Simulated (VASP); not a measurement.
# Si7P (Pm-3m) in VASP: single point with PBE

Aim: the single point of Si7P with PBE.

All numbers are computed with VASP 6.6.1; they aren't measurements. Logs are shortened: lines on timing, memory, paths and dates and some standing lists are left out, and cuts for length are marked.

**1. The cell of the first run**

It takes space group Pm-3m (No. 221, cubic). The conventional cell has a = 6.798 Å, b = 6.798 Å, c = 6.798 Å, α = 90.00°, β = 90.00°, γ = 90.00°. Si (site symmetry 4mm) has 2 Si at 2.24 to 2.28 Å within 3.0 Å. Within 3.0 Å of Si (site symmetry m-3m) lie 6 Si at 2.28 Å.

The cell was generated, and may not be a known phase.

**2. Single point, PBE**

Contents of INCAR:

```
SYSTEM = Si7P
PREC = Accurate ; ENCUT = 500
EDIFF = 1E-6 ; ISMEAR = 0
SIGMA = 0.2 ; LREAL = .FALSE.
LASPH = .TRUE. ; NELM = 120
ALGO = Normal ; ISIF = 2
LWAVE = .FALSE. ; LCHARG = .TRUE.
GGA = PE ; LELF = .TRUE.
LVHAR = .TRUE. ; NBANDS = 26
GGA_COMPAT = .FALSE.
```

Contents of KPOINTS:

```
Automatic mesh
0
G
  3 3 3
  0 0 0
```

Contents of POSCAR:

```
Si7P
1.0
    6.7984262395      0.0000000000      0.0000000000
    0.0000000000      6.7984262395      0.0000000000
    0.0000000000      0.0000000000      6.7984262395
Si P
7 1
Direct
    0.6650225270      0.0000000000      0.0000000000
    0.3349774730      0.0000000000      0.0000000000
    0.0000000000      0.6650225270      0.0000000000
    0.0000000000      0.3349774730      0.0000000000
    0.0000000000      0.0000000000      0.6650225270
    0.0000000000      0.0000000000      0.3349774730
    0.0000000000      0.0000000000      0.0000000000
    0.5000000000      0.5000000000      0.5000000000
```

Potentials or basis: VASP PAW PBE potentials, release 64 (Si, P).

Run with:

```console
> cat potpaw_PBE.64/Si/POTCAR potpaw_PBE.64/P/POTCAR > POTCAR
> mpirun -np 1 vasp_std > vasp.out
```

OUTCAR:

```text
SYSTEM = Si7P
   PREC = Accurate
   ENCUT = 500
   EDIFF = 1E-6
   ISMEAR = 0
   LREAL = .FALSE.
   LASPH = .TRUE.
   NELM = 120
   ISIF = 2
   GGA = PE

 ion  position               nearest neighbor table
   1  0.665  0.000  0.000-   2 2.24   7 2.28
   2  0.335  0.000  0.000-   1 2.24   7 2.28
   3  0.000  0.665  0.000-   4 2.24   7 2.28
   4  0.000  0.335  0.000-   3 2.24   7 2.28
   5  0.000  0.000  0.665-   6 2.24   7 2.28
   6  0.000  0.000  0.335-   5 2.24   7 2.28
   7  0.000  0.000  0.000-   1 2.28   2 2.28   3 2.28   4 2.28   5 2.28   6 2.28
   8  0.500  0.500  0.500-

  LATTYP: Found a simple cubic cell.
 ALAT       =     6.7984262395

  Lattice vectors:

 A1 = (   6.7984262395,   0.0000000000,   0.0000000000)
 A2 = (   0.0000000000,   6.7984262395,   0.0000000000)
 A3 = (   0.0000000000,   0.0000000000,   6.7984262395)

Analysis of symmetry for initial positions (statically):
=====================================================================
 Subroutine PRICEL returns:
 Original cell was already a primitive cell.

 Routine SETGRP: Setting up the symmetry group for a
 simple cubic supercell.

 Subroutine GETGRP returns: Found 48 space group operations
 (whereof 48 operations were pure point group operations)
 out of a pool of 48 trial point group operations.

The static configuration has the point symmetry O_h .

Analysis of symmetry for dynamics (positions and initial velocities):
=====================================================================
 Subroutine PRICEL returns:
 Original cell was already a primitive cell.

 Routine SETGRP: Setting up the symmetry group for a
 simple cubic supercell.

 Subroutine GETGRP returns: Found 48 space group operations
 (whereof 48 operations were pure point group operations)
 out of a pool of 48 trial point group operations.

The dynamic configuration has the point symmetry O_h .

 Subroutine INISYM returns: Found 48 space group operations
 (whereof 48 operations are pure point group operations),
 and found     1 'primitive' translations

----------------------------------------------------------------------------------------

                                     Primitive cell

  volume of cell :     314.2137

  direct lattice vectors                    reciprocal lattice vectors
     6.798426240  0.000000000  0.000000000     0.147092866  0.000000000  0.000000000
     0.000000000  6.798426240  0.000000000     0.000000000  0.147092866  0.000000000
     0.000000000  0.000000000  6.798426240     0.000000000  0.000000000  0.147092866

  length of vectors
     6.798426240  6.798426240  6.798426240     0.147092866  0.147092866  0.147092866

  position of ions in fractional coordinates (direct lattice)
     0.665022527  0.000000000  0.000000000
     0.334977473  0.000000000  0.000000000
     0.000000000  0.665022527  0.000000000
     0.000000000  0.334977473  0.000000000
     0.000000000  0.000000000  0.665022527
     0.000000000  0.000000000  0.334977473
     0.000000000  0.000000000  0.000000000
     0.500000000  0.500000000  0.500000000

  ion indices of the primitive-cell ions
   primitive index   ion index
                 1           1
                 2           2
                 3           3
                 4           4
                 5           5
                 6           6
                 7           7
                 8           8

----------------------------------------------------------------------------------------

 KPOINTS: Automatic mesh

Automatic generation of k-mesh.
 Grid dimensions read from file:
 generate k-points for:    3    3    3

 Generating k-lattice:

  Cartesian coordinates                     Fractional coordinates (reciprocal lattice)
     0.049030955  0.000000000  0.000000000     0.333333333  0.000000000  0.000000000
     0.000000000  0.049030955  0.000000000     0.000000000  0.333333333  0.000000000
     0.000000000  0.000000000  0.049030955     0.000000000  0.000000000  0.333333333

  Length of vectors
     0.049030955  0.049030955  0.049030955

  Shift w.r.t. Gamma in fractional coordinates (k-lattice)
     0.000000000  0.000000000  0.000000000

 Subroutine IBZKPT returns following result:
 ===========================================

 Found      4 irreducible k-points:

 Following reciprocal coordinates:
            Coordinates               Weight
  0.000000  0.000000  0.000000      1.000000
  0.333333  0.000000  0.000000      6.000000
  0.333333  0.333333  0.000000     12.000000
  0.333333  0.333333  0.333333      8.000000
   k-points           NKPTS =      4   k-points in BZ     NKDIM =      4   number of bands    NBANDS=     26
   number of dos      NEDOS =    301   number of ions     NIONS =      8
   total plane-waves  NPLWV = 125000
   dimension x,y,z NGX =    50 NGY =   50 NGZ =   50
   dimension x,y,z NGXF=   100 NGYF=  100 NGZF=  100
   ions per type =               7   1
   NGX,Y,Z   is equivalent  to a cutoff of  12.23, 12.23, 12.23 a.u.
   NGXF,Y,Z  is equivalent  to a cutoff of  24.45, 24.45, 24.45 a.u.
 SYSTEM =  Si7P
   PREC   = accura    normal or accurate (medium, high low for compatibility)
   ISTART =      0    job   : 0-new  1-cont  2-samecut
   ICHARG =      2    charge: 1-file 2-atom 10-const
   ISPIN  =      1    spin polarized calculation?
   LNONCOLLINEAR =      F non collinear calculations
   LSORBIT =      F    spin-orbit coupling
   LASPH  =      T    aspherical Exc in radial PAW
   ENCUT  =  500.0 eV  36.75 Ry    6.06 a.u.  12.40 12.40 12.40*2*pi/ulx,y,z
   NELM   =    120;   NELMIN=  2; NELMDL= -5     # of ELM steps
   EDIFF  = 0.1E-05   stopping-criterion for ELM
   LREAL  =      F    real-space projection
   EDIFFG = 0.1E-04   stopping-criterion for IOM
   NSW    =      0    number of steps for IOM
   IBRION =     -1    ionic relax: 0-MD 1-quasi-New 2-CG
   NFREE  =      0    steps in history (QN), initial steepest desc. (CG)
   ISIF   =      2    stress and relaxation
   ISYM   =      2    0-nonsym 1-usesym 2-fastsym
   POTIM  = 0.5000    time-step for ionic-motion
   TEBEG  =    0.0;   TEEND  =   0.0 temperature during run
   PSTRESS=    0.0 pullay stress
   NELECT =      33.0000    total number of electrons
   NUPDOWN=      -1.0000    fix difference up-down
   EMIN   =  10.00;   EMAX   =-10.00  energy-range for DOS
   EFERMI =   0.00;   METHOD = LEGACY
   ISMEAR =     0;   SIGMA  =   0.20  broadening in eV -4-tet -1-fermi 0-gaus
   EFERMI_NEDOS =   21; number of points for ismear=-14 and -15
   IALGO  =     38    algorithm
   IMIX   =      4    mixing-type and parameters
     AMIX     =   0.40;   BMIX     =  1.00
     AMIX_MAG =   1.60;   BMIX_MAG =  1.00
  volume/ion in A,a.u.               =      39.28       265.05
  Fermi-wavevector in a.u.,A,eV,Ry     =   0.772392  1.459609  8.117091  0.596589
  Thomas-Fermi vector in A             =   1.874014
   LORBIT       =      0    0 simple, 1 ext, 2 COOP (PROOUT), +10 PAW based schemes
   GGA     = PE    functional components
   LHFCALC =     F    Hartree Fock is set to
   AEXX    =    0.0000 exact exchange contribution
   IVDW    =     0    specifies the selected vdW correction
   LEPSILON=     F    determine dielectric tensor
   LRPA    =     F    only Hartree local field effects (RPA)
 non-spin polarized calculation
 Gauss-broadening in eV      SIGMA  =   0.20
  energy-cutoff  :      500.00
  volume of cell :      314.21
 maximum number of plane-waves:      8025
 NGX is ok and might be reduce to    50

 number of electron      32.9999999 magnetization

 Free energy of the ion-electron system (eV)
  ---------------------------------------------------
  ext. energy  EPLUGINS =         0.00000000
  ---------------------------------------------------
  free energy    TOTEN  =       -27.95425578 eV

  energy without entropy =      -27.64167497  energy(sigma->0) =      -27.79796538

 E-fermi :   0.4781     XC(G=0):  -6.6761

 val. band max:        0.4536493815   @ k =   0.3333   0.3333   0.3333
 cond. band min:       0.5161275754   @ k =   0.3333   0.0000   0.0000
 fundamental gap:      0.0624781939
 Fermi energy:         0.4780535418

 k-point     1 :       0.0000    0.0000    0.0000
  band No.  band energies     occupation
      1     -11.2828      2.00000
      2      -7.9938      2.00000
      3      -7.7099      2.00000
      4      -7.7099      2.00000
      5      -6.6808      2.00000
      6      -6.6808      2.00000
[... 18 lines left out ...]
     25       2.2638      0.00000
     26       2.7754      0.00000

 k-point     2 :       0.3333    0.0000    0.0000
  band No.  band energies     occupation
      1     -11.2038      2.00000
      2      -8.3810      2.00000
      3      -7.9785      2.00000
      4      -7.7080      2.00000
      5      -6.9388      2.00000
      6      -6.6676      2.00000
[... 18 lines left out ...]
     25       2.3236      0.00000
     26       4.2350      0.00000

 k-point     3 :       0.3333    0.3333    0.0000
  band No.  band energies     occupation
      1     -11.1192      2.00000
      2      -8.3926      2.00000
      3      -8.3299      2.00000
      4      -7.9818      2.00000
      5      -7.3194      2.00000
      6      -6.6545      2.00000
[... 18 lines left out ...]
     25       3.7242      0.00000
     26       4.2349      0.00000

 k-point     4 :       0.3333    0.3333    0.3333
  band No.  band energies     occupation
      1     -11.0276      2.00000
      2      -8.3877      2.00000
      3      -8.3877      2.00000
      4      -8.2333      2.00000
      5      -7.9826      2.00000
      6      -5.0331      2.00000
[... 18 lines left out ...]
     25       3.7280      0.00000
     26       3.7280      0.00000

------------------------ aborting loop because EDIFF is reached ----------------------------------------

  FORCE on cell =-STRESS in cart. coord.  units (eV):
  Direction    XX          YY          ZZ          XY          YZ          ZX
  --------------------------------------------------------------------------------------
  -------------------------------------------------------------------------------------
  Total        0.0962321      0.0962321      0.0962321      0.0000000      0.0000000     -0.0000000
  in kB        0.4906881      0.4906881      0.4906881      0.0000000      0.0000000     -0.0000000
  external PRESSURE =       0.4906881 kB  Pullay stress =       0.0000000 kB

 VOLUME and BASIS-vectors are now :
 -----------------------------------------------------------------------------
  energy-cutoff  :      500.00
  volume of cell :      314.21
      direct lattice vectors                 reciprocal lattice vectors
     6.798426240  0.000000000  0.000000000     0.147092866  0.000000000  0.000000000
     0.000000000  6.798426240  0.000000000     0.000000000  0.147092866  0.000000000
     0.000000000  0.000000000  6.798426240     0.000000000  0.000000000  0.147092866

 POSITION                                       TOTAL-FORCE (eV/Angst)
 -----------------------------------------------------------------------------------
      4.52111      0.00000      0.00000        -0.003612      0.000000      0.000000
      2.27732      0.00000      0.00000         0.003612      0.000000      0.000000
      0.00000      4.52111      0.00000         0.000000     -0.003612      0.000000
      0.00000      2.27732      0.00000         0.000000      0.003612      0.000000
      0.00000      0.00000      4.52111        -0.000000      0.000000     -0.003612
      0.00000      0.00000      2.27732         0.000000      0.000000      0.003612
      0.00000      0.00000      0.00000         0.000000      0.000000      0.000000
      3.39921      3.39921      3.39921         0.000000      0.000000      0.000000
 -----------------------------------------------------------------------------------
    total drift:                               -0.000000      0.000000      0.000000

  FREE ENERGIE OF THE ION-ELECTRON SYSTEM (eV)
  ---------------------------------------------------
  free  energy   TOTEN  =       -27.9542557825 eV

  energy  without entropy=      -27.6416749709  energy(sigma->0) =      -27.79796538
```

Run time: 46 s. Hardware: 1 thread of Intel Xeon 8481C, shared host; peak memory 0.34 GiB.

Results:

```
Free energy            : -27.9543 eV
Pressure               : 0.0 GPa
Largest force          : 0.004 eV/Å
Band gap on the k mesh : zero (an odd number of electrons rules out a gap without spin polarisation)
```

Forces in eV/Å, atoms in the order of the input:
```
Si  -0.004  0.000  0.000
Si   0.004  0.000  0.000
Si   0.000 -0.004  0.000
Si   0.000  0.004  0.000
Si   0.000  0.000 -0.004
Si   0.000  0.000  0.004
Si   0.000  0.000  0.000
P    0.000  0.000  0.000
```

Levels at points of the mesh, in eV from the Fermi level:
| k point | band 15 | band 16 | band 17 | band 18 | band 19 | band 20 |
| --- | --- | --- | --- | --- | --- | --- |
| (0.00, 0.00, 0.00) | -0.32 | -0.32 | -0.32 | -0.13 | -0.13 | 0.30 |

Caveat: an odd number of electrons without spin polarisation forces a metal; a magnetic or distorted state may lie lower.

The gap in the log of VASP goes by the Fermi energy; the results here count the filled bands.